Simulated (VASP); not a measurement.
A run of VASP 6.6.1 is set up as follows.

Contents of INCAR:

```
SYSTEM = SnO3
PREC = Accurate ; ENCUT = 520
EDIFF = 1E-6 ; ISMEAR = 0
SIGMA = 0.2 ; LREAL = .False.
LASPH = .True. ; NELM = 60
ALGO = Normal ; ISIF = 2
LWAVE = .False. ; LCHARG = .False.
GGA = PE ; NBANDS = 42
```

The input KPOINTS:

```
regular mesh
0
Gamma
  3 4 4
  0 0 0
```

POSCAR

```
SnO3
1.0
    6.2022275565      0.0000000000      0.0000000000
    0.0000000000      5.0648686068      2.2141863650
    0.0000000000     -5.0648686068      2.2141863650
Sn O
2 6
Direct
    0.2500000000      0.4945316111      0.7089753212
    0.7500000000      0.7089753212      0.4945316111
    0.2500000000     -0.0673079286      0.1788753525
    0.7500000000      0.1788753525     -0.0673079286
    0.0000000000      0.5173247864      0.5173247864
    0.5000000000      0.5173247864      0.5173247864
    0.2500000000      0.0141669010      0.4985090899
    0.7500000000      0.4985090899      0.0141669010
```

Potentials or basis: VASP PAW PBE potentials, release 64 (Sn_d, O).

The run is started by

```sh
$ cat potpaw_PBE.64/Sn_d/POTCAR potpaw_PBE.64/O/POTCAR > POTCAR
$ mpirun -np 1 vasp_std > vasp.out
```

(1) Estimate the pressure.

(2) Estimate the largest force.

(3) Estimate the band gap on the k mesh.

Results:

(1) 0.8 GPa.

(2) 0.152 eV/Å.

(3) 1.08 eV (least direct gap 1.20 eV).

Caveat: spin-orbit coupling is left out, which moves the levels of the heavy elements.

Time and hardware: the PBE single point behind this (8 atoms in its input) took 55 s of wall time on one MPI rank of Intel Xeon 6975P-C (Granite Rapids). The host was shared with other jobs, which can slow a run.
